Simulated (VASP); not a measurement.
# Si14SnC16 (a cell with a defect) in VASP: notebook

Runs on Si14SnC16 (a cell with a defect). Level: PBE. Tasks: single point.

All numbers are computed with VASP 6.6.1; they aren't measurements. Logs are shortened: lines on timing, memory, paths and dates and some standing lists are left out, and cuts for length are marked.

### 1 The cell of the first run

The cell holds a defect, 31 atoms: a = 6.188 Å, b = 6.188 Å, c = 10.129 Å, α = 90.00°, β = 90.00°, γ = 120.00°.

### 2 Single point, PBE

Contents of INCAR:

```
PREC = Accurate
ENCUT = 520
EDIFF = 1E-6
ISMEAR = -1
SIGMA = 0.01
LREAL = Auto
LASPH = True
NELM = 120
ALGO = Normal
ISIF = 2
LWAVE = False
LCHARG = False
GGA = PE
NBANDS = 88
NELECT = 136.0
GGA_COMPAT = False
```

Contents of KPOINTS:

```
Automatic mesh
0
Gamma
  1 1 1
```

Contents of POSCAR:

```
Si14SnC16
1.0
    6.1879230300      0.0000000560      0.0000000000
   -3.0939615635      5.3588985120      0.0000000000
    0.0000000000      0.0000000000     10.1287833600
Si Sn C
14 1 16
Direct
    0.3357466308      0.1640475988      0.9423330151
    0.0026613439      0.0049551068      0.1907546730
    0.3263568259      0.6523267718      0.9421491051
    0.1509311515      0.8388348817      0.4325218612
   -0.0158897238      0.5066976138      0.6970503620
    0.0001931692      0.4903190973      0.1892707357
    0.8286646049      0.1640380859      0.9423112527
    0.6477814631      0.2951400970      0.4303208552
    0.4985507049     -0.0032727401      0.6908793033
    0.4906626320     -0.0190177967      0.1897398934
    0.8340269391      0.6677260142      0.9449799663
    0.6882696046      0.8388242903      0.4325173600
    0.5229093883      0.5066703758      0.6970588004
    0.4904747608      0.4903075514      0.1892530802
    0.0113706596      0.0223764520      0.6676195262
    0.3651296435      0.1818337871      0.7575542082
    0.1681439571      0.3359242935      0.2153567128
    0.0189970705      0.0376260068      0.4623426293
   -0.0004274878     -0.0012139516      0.0004543314
    0.3275936519      0.6548402463      0.7450720368
    0.1598489735      0.8226916651      0.2473963313
   -0.0973717746      0.5443912856      0.5217052296
   -0.0090540708      0.4952210754      0.0012386215
    0.8170730965      0.1818440022      0.7575437839
    0.6574412715      0.3145551075      0.2485497807
    0.4820353492     -0.0363341470      0.4988988900
    0.4933136648     -0.0137512897      0.0008530725
    0.8355746207      0.6708255500      0.7684519347
    0.6631947659      0.8226836019      0.2473843538
    0.6421974582      0.5443820065      0.5217336839
    0.5046250569      0.4952129216      0.0012424858
```

Potentials or basis: VASP PAW PBE potentials, release 64 (Si, Sn_d, C).

Launch:

```sh
$ cat potpaw_PBE.64/Si/POTCAR potpaw_PBE.64/Sn_d/POTCAR potpaw_PBE.64/C/POTCAR > POTCAR
$ mpirun -np 1 vasp_gam > vasp.out
```

OUTCAR:

```text
PREC = Accurate
   ENCUT = 520
   EDIFF = 1E-6
   ISMEAR = -1
   LREAL = Auto
   LASPH = True
   NELM = 120
   ISIF = 2
   GGA = PE
   NELECT = 136.0

 ion  position               nearest neighbor table
   1  0.336  0.164  0.942-  31 1.87  16 1.88  27 1.89  19 1.90   7 3.05   3 3.05  14 3.05   2 3.09
                            11 3.09  13 3.09  10 3.09  11 3.10   9 3.10   7 3.14   3 3.14  15 3.28
   2  0.003  0.005  0.191-  17 1.79  21 1.91  29 1.91  19 1.93  12 2.97   4 2.97  14 3.01   6 3.01
                            11 3.08   1 3.09   7 3.09  10 3.10  10 3.10
   3  0.326  0.652  0.942-  27 1.89  31 1.90  23 1.90  20 2.00   1 3.05   7 3.05  14 3.05   6 3.05
                            10 3.06  13 3.09   5 3.09  11 3.10  11 3.10   7 3.14   1 3.14   9 3.14
   4  0.151  0.839  0.433-  18 1.81  21 1.88  26 1.91  22 1.92  12 2.86  15 2.95   8 2.96   2 2.97
                            10 3.06   6 3.10
   5  0.984  0.507  0.697-  28 1.83  24 1.85  22 1.89  20 1.91  13 2.85  11 3.01   9 3.08   3 3.09
                             7 3.09  15 3.10   9 3.11  15 3.12
   6  0.000  0.490  0.189-  17 1.75  21 1.88  23 1.91  25 1.93   2 3.01  14 3.03  10 3.04   7 3.05
                             3 3.05  11 3.08   8 3.09   4 3.10
   7  0.829  0.164  0.942-  23 1.87  24 1.88  27 1.89  19 1.90   1 3.05   3 3.05   6 3.05   2 3.09
                            11 3.09   5 3.09  10 3.09  11 3.10   9 3.10   3 3.14   1 3.14  15 3.28
   8  0.648  0.295  0.430-  22 1.81  30 1.81  25 1.84  26 1.91  12 2.96   4 2.96  10 2.96   9 3.09
                             6 3.09  14 3.09
   9  0.499  0.997  0.691-  24 1.84  16 1.84  20 1.91  26 1.95  13 3.08   5 3.08   8 3.09   7 3.10
                             1 3.10  15 3.11  15 3.11  13 3.11   5 3.11   3 3.14
  10  0.491  0.981  0.190-  21 1.87  29 1.87  25 1.88  27 1.91   8 2.96   6 3.04  14 3.04   3 3.06
                             4 3.06  12 3.06   1 3.09   7 3.09   2 3.10   2 3.10
  11  0.834  0.668  0.945-  28 1.79  31 1.86  23 1.86  19 1.86  13 3.01   5 3.01   2 3.08  14 3.08
                             6 3.08   7 3.09   1 3.09   3 3.10   3 3.10   1 3.10   7 3.10  15 3.39
  12  0.688  0.839  0.433-  18 1.81  29 1.88  26 1.91  30 1.92   4 2.86  15 2.95   8 2.96   2 2.97
                            10 3.06  14 3.10
  13  0.523  0.507  0.697-  28 1.83  16 1.85  30 1.89  20 1.91   5 2.85  11 3.01   9 3.08   3 3.09
                             1 3.09  15 3.10   9 3.11  15 3.12
  14  0.490  0.490  0.189-  17 1.75  29 1.88  31 1.91  25 1.93   2 3.01   6 3.03  10 3.04   1 3.05
                             3 3.05  11 3.08   8 3.09  12 3.10
  15  0.011  0.022  0.668-  18 2.08  24 2.11  16 2.11  28 2.14   4 2.95  12 2.95  13 3.10   5 3.10
                             9 3.11   9 3.11   5 3.12  13 3.12   7 3.28   1 3.28  11 3.39
  16  0.365  0.182  0.758-   9 1.84  13 1.85   1 1.88  15 2.11
  17  0.168  0.336  0.215-  14 1.75   6 1.75   2 1.79
  18  0.019  0.038  0.462-   4 1.81  12 1.81  15 2.08
  19  1.000  0.999  0.000-  11 1.86   7 1.90   1 1.90   2 1.93
  20  0.328  0.655  0.745-  13 1.91   5 1.91   9 1.91   3 2.00
  21  0.160  0.823  0.247-  10 1.87   6 1.88   4 1.88   2 1.91
  22  0.903  0.544  0.522-  30 1.61   8 1.81   5 1.89   4 1.92
  23  0.991  0.495  0.001-  11 1.86   7 1.87   3 1.90   6 1.91
  24  0.817  0.182  0.758-   9 1.84   5 1.85   7 1.88  15 2.11
  25  0.657  0.315  0.249-   8 1.84  10 1.88  14 1.93   6 1.93
  26  0.482  0.964  0.499-   8 1.91  12 1.91   4 1.91   9 1.95
  27  0.493  0.986  0.001-   3 1.89   7 1.89   1 1.89  10 1.91
  28  0.836  0.671  0.768-  11 1.79  13 1.83   5 1.83  15 2.14
  29  0.663  0.823  0.247-  10 1.87  14 1.88  12 1.88   2 1.91
  30  0.642  0.544  0.522-  22 1.61   8 1.81  13 1.89  12 1.92
  31  0.505  0.495  0.001-  11 1.86   1 1.87   3 1.90  14 1.91

  LATTYP: Found a hexagonal cell.
 ALAT       =     6.1879230300
 C/A-ratio  =     1.6368631786

  Lattice vectors:

 A1 = (   6.1879230300,   0.0000000560,   0.0000000000)
 A2 = (  -3.0939615635,   5.3588985120,   0.0000000000)
 A3 = (   0.0000000000,   0.0000000000,  10.1287833600)

Analysis of symmetry for initial positions (statically):
=====================================================================
 Subroutine PRICEL returns:
 Original cell was already a primitive cell.

 Routine SETGRP: Setting up the symmetry group for a
 hexagonal supercell.

 Subroutine GETGRP returns: Found  1 space group operations
 (whereof  1 operations were pure point group operations)
 out of a pool of 24 trial point group operations.

The static configuration has the point symmetry C_1 .

Analysis of symmetry for dynamics (positions and initial velocities):
=====================================================================
 Subroutine PRICEL returns:
 Original cell was already a primitive cell.

 Routine SETGRP: Setting up the symmetry group for a
 hexagonal supercell.

 Subroutine GETGRP returns: Found  1 space group operations
 (whereof  1 operations were pure point group operations)
 out of a pool of 24 trial point group operations.

The dynamic configuration has the point symmetry C_1 .
[... 94 lines left out ...]
 Generating k-lattice:

  Cartesian coordinates                     Fractional coordinates (reciprocal lattice)
     0.161605112  0.093302757  0.000000000     1.000000000  0.000000000  0.000000000
    -0.000000002  0.186605511  0.000000000     0.000000000  1.000000000  0.000000000
     0.000000000  0.000000000  0.098728541     0.000000000  0.000000000  1.000000000

  Length of vectors
     0.186605511  0.186605511  0.098728541

  Shift w.r.t. Gamma in fractional coordinates (k-lattice)
     0.000000000  0.000000000  0.000000000

 Subroutine IBZKPT returns following result:
 ===========================================

 Found      1 irreducible k-points:

 Following reciprocal coordinates:
            Coordinates               Weight
  0.000000  0.000000  0.000000      1.000000
   k-points           NKPTS =      1   k-points in BZ     NKDIM =      1   number of bands    NBANDS=     88
   number of dos      NEDOS =    301   number of ions     NIONS =     31
   total plane-waves  NPLWV = 184320
   dimension x,y,z NGX =    48 NGY =   48 NGZ =   80
   dimension x,y,z NGXF=    96 NGYF=   96 NGZF=  160
   ions per type =              14   1  16
   NGX,Y,Z   is equivalent  to a cutoff of  12.90, 12.90, 13.13 a.u.
   NGXF,Y,Z  is equivalent  to a cutoff of  25.79, 25.79, 26.26 a.u.
 SYSTEM =  unknown system
   PREC   = accura    normal or accurate (medium, high low for compatibility)
   ISTART =      0    job   : 0-new  1-cont  2-samecut
   ICHARG =      2    charge: 1-file 2-atom 10-const
   ISPIN  =      1    spin polarized calculation?
   LNONCOLLINEAR =      F non collinear calculations
   LSORBIT =      F    spin-orbit coupling
   LASPH  =      T    aspherical Exc in radial PAW
   ENCUT  =  520.0 eV  38.22 Ry    6.18 a.u.  11.51 11.51 18.83*2*pi/ulx,y,z
   NELM   =    120;   NELMIN=  2; NELMDL= -5     # of ELM steps
   EDIFF  = 0.1E-05   stopping-criterion for ELM
   LREAL  =      T    real-space projection
   EDIFFG = 0.1E-04   stopping-criterion for IOM
   NSW    =      0    number of steps for IOM
   IBRION =     -1    ionic relax: 0-MD 1-quasi-New 2-CG
   NFREE  =      0    steps in history (QN), initial steepest desc. (CG)
   ISIF   =      2    stress and relaxation
   ISYM   =      2    0-nonsym 1-usesym 2-fastsym
   POTIM  = 0.5000    time-step for ionic-motion
   TEBEG  =    0.0;   TEEND  =   0.0 temperature during run
   PSTRESS=    0.0 pullay stress
   NELECT =     136.0000    total number of electrons
   NUPDOWN=      -1.0000    fix difference up-down
   EMIN   =  10.00;   EMAX   =-10.00  energy-range for DOS
   EFERMI =   0.00;   METHOD = LEGACY
   ISMEAR =    -1;   SIGMA  =   0.01  broadening in eV -4-tet -1-fermi 0-gaus
   EFERMI_NEDOS =   21; number of points for ismear=-14 and -15
   IALGO  =     38    algorithm
   IMIX   =      4    mixing-type and parameters
     AMIX     =   0.40;   BMIX     =  1.00
     AMIX_MAG =   1.60;   BMIX_MAG =  1.00
  volume/ion in A,a.u.               =      10.83        73.12
  Fermi-wavevector in a.u.,A,eV,Ry     =   1.211142  2.288727 19.957924  1.466866
  Thomas-Fermi vector in A             =   2.346667
   LORBIT       =      0    0 simple, 1 ext, 2 COOP (PROOUT), +10 PAW based schemes
   GGA     = PE    functional components
   LHFCALC =     F    Hartree Fock is set to
   AEXX    =    0.0000 exact exchange contribution
   IVDW    =     0    specifies the selected vdW correction
   LEPSILON=     F    determine dielectric tensor
   LRPA    =     F    only Hartree local field effects (RPA)
 non-spin polarized calculation
  energy-cutoff  :      520.00
  volume of cell :      335.88
 maximum number of plane-waves:      4519
 NGX is ok and might be reduce to    48
   NGX = 23   NGY = 23   NGZ = 37

 number of electron     136.0000001 magnetization

 Free energy of the ion-electron system (eV)
  ---------------------------------------------------
  ext. energy  EPLUGINS =         0.00000000
  ---------------------------------------------------
  free energy    TOTEN  =      -190.28378408 eV

  energy without entropy =     -190.28378408  energy(sigma->0) =     -190.28378408

 E-fermi :   9.5455     XC(G=0): -11.1807

 val. band max:        9.3030940176   @ k =   0.0000   0.0000   0.0000
 cond. band min:       9.7868062994   @ k =   0.0000   0.0000   0.0000
 fundamental gap:      0.4837122819
 Fermi energy:         9.5455305143

 k-point     1 :       0.0000    0.0000    0.0000
  band No.  band energies     occupation
      1     -13.2363      2.00000
      2     -13.1861      2.00000
      3     -13.1556      2.00000
      4     -13.0669      2.00000
      5     -13.0432      2.00000
      6      -7.8088      2.00000
[... 72 lines left out ...]
     79      12.4946      0.00000
     80      12.7384      0.00000
 [bands above 80 left out]

------------------------ aborting loop because EDIFF is reached ----------------------------------------

  FORCE on cell =-STRESS in cart. coord.  units (eV):
  Direction    XX          YY          ZZ          XY          YZ          ZX
  --------------------------------------------------------------------------------------
  -------------------------------------------------------------------------------------
  Total       45.4252473     50.9865673     35.8943086      0.0047963      4.2369723      0.0018567
  in kB      216.6856556    243.2140368    171.2215620      0.0228793     20.2110318      0.0088567
  external PRESSURE =     210.3737515 kB  Pullay stress =       0.0000000 kB

 VOLUME and BASIS-vectors are now :
 -----------------------------------------------------------------------------
  energy-cutoff  :      520.00
  volume of cell :      335.88
      direct lattice vectors                 reciprocal lattice vectors
     6.187923030  0.000000056  0.000000000     0.161605112  0.093302757  0.000000000
    -3.093961564  5.358898512  0.000000000    -0.000000002  0.186605511  0.000000000
     0.000000000  0.000000000 10.128783360     0.000000000  0.000000000  0.098728541

 POSITION                                       TOTAL-FORCE (eV/Angst)
 -----------------------------------------------------------------------------------
      1.57002      0.87911      9.54469         0.001234      0.004668     -0.005843
      0.00114      0.02655      1.93211        -0.001217     -0.009493      0.013485
      0.00120      3.49575      9.54282        -0.002497     -0.000192      0.012113
     -1.66137      4.49523      4.38092        -0.004489      0.002257      0.003174
      4.52190      2.71534      7.06027        -0.005051     -0.013304      0.007018
     -1.51583      2.62757      1.91708         0.003781      0.007010     -0.002886
[... 23 lines left out ...]
      2.28957      2.91729      5.28453        -0.015098     -0.008253     -0.007376
      1.59041      2.65380      0.01258         0.008770     -0.001496      0.001007
 -----------------------------------------------------------------------------------
    total drift:                               -0.007013      0.032323     -0.003789

  FREE ENERGIE OF THE ION-ELECTRON SYSTEM (eV)
  ---------------------------------------------------
  free  energy   TOTEN  =      -190.2837840765 eV

  energy  without entropy=     -190.2837840765  energy(sigma->0) =     -190.28378408
```

It took 67 s on 1 thread of Intel Xeon 8481C, shared host; peak memory 0.42 GiB.

Results:

```
Free energy   : -190.2838 eV
Largest force : 0.031 eV/Å
```

Forces on the atoms (eV/Å):
```
Si   0.001  0.005 -0.006
Si  -0.001 -0.009  0.013
Si  -0.002  0.000  0.012
Si  -0.004  0.002  0.003
Si  -0.005 -0.013  0.007
Si   0.004  0.007 -0.003
Si  -0.002  0.008 -0.001
Si  -0.002  0.003  0.013
Si   0.000  0.023  0.020
Si   0.002 -0.012 -0.009
Si   0.004 -0.005  0.002
Si   0.007 -0.001  0.004
Si   0.008 -0.011  0.006
Si  -0.003  0.009  0.001
Sn  -0.001  0.010  0.002
C   -0.008  0.001 -0.015
C    0.001 -0.002  0.003
C    0.002  0.015  0.000
C   -0.002 -0.007 -0.002
C    0.000  0.000 -0.016
C    0.000 -0.005  0.001
C    0.015 -0.007 -0.002
C   -0.008 -0.002  0.000
C    0.008  0.002 -0.014
C    0.002  0.006  0.001
C   -0.003 -0.017 -0.010
C   -0.002  0.007 -0.009
C   -0.002  0.007 -0.003
C   -0.001 -0.005  0.004
C   -0.015 -0.008 -0.007
C    0.009 -0.001  0.001
```

Caveat: the k points lie up to 1.17 Å⁻¹ apart, too coarse for converged energies, forces and pressures; the cell carries a net charge on a neutralising background, which shifts energy and pressure; the cell is charged against a uniform background, so pressure and absolute levels hang on convention; spin-orbit coupling is left out, which moves the levels of the heavy elements.

(Continued in part 2 of 2.)
